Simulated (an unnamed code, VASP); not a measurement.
## HfPdSe4: VASP beside the unnamed code

```xyz
6
Lattice="3.7553 0.0000 0.0000 -1.8776 3.2522 0.0000 0.0000 0.0000 13.4302" Properties=species:S:1:pos:R:3 pbc="T T T"
Hf    0.0000    0.0000    0.0000
Pd    0.0000    0.0000    6.7151
Se    1.8776    1.0841   11.8471
Se    1.8776    1.0841    5.4163
Se    0.0000    2.1681    8.0139
Se    0.0000    2.1681    1.5832
```

Change from the starting cell: species swapped into the TaTiTe4 type (P-3m1, No. 164).

Alike in both runs: functional PBE; k mesh 12 × 12 × 4; occupations gaussian, width 0.02 eV; no spin polarisation.

The unnamed code relaxed the structure, and its values are those at the end. VASP's run is a single point on that final structure, the one shown.

```csv
,VASP,unnamed code
version,VASP 6.6.1,unnamed code
potentials or method,"VASP PAW PBE potentials, release 64 (Hf_pv, Pd, Se)","scalar-relativistic, plane waves, PAW"
plane-wave cutoff (eV),520,420
valence electrons in the cell,44,108
```

|  | VASP | unnamed code | unnamed code less VASP |
| --- | --- | --- | --- |
| gap on the k mesh at the Fermi level (eV) | 0.57 | 0.56 | -0.006 |
| least direct gap on the mesh (eV) | 0.96 | 0.97 | +0.011 |
| pressure (GPa) | -0.1 | 0.0 | +0.14 |
| rms of the force components (eV/Å) | 0.012 | 0.003 | -0.0089 |

VASP's potentials hold 44 valence electrons a cell and the unnamed code's 108, so a difference there can come from the potentials and not from the codes.

Neither program's run includes spin-orbit coupling.

Run times:

|  | VASP | unnamed code |
| --- | --- | --- |
| wall time | not given | 125 s |
| run on | 1 core | 1 thread |
| processor | Intel Xeon 6975P-C (Granite Rapids) | AMD EPYC 9R45 (Zen 5) |
| launch command | `mpirun -np 1 vasp_std > vasp.out` | `dft run input.yaml --threads 1 --pin off --max-ram 2560MiB --backend cpu --events-out ev --progress --plain --runs-dir out` |

Each run was timed once on a host shared with other jobs, which can slow it. The unnamed code's time covers its whole relaxation, of 7 steps. The unnamed code was a development build. These times show the scale of the cost.
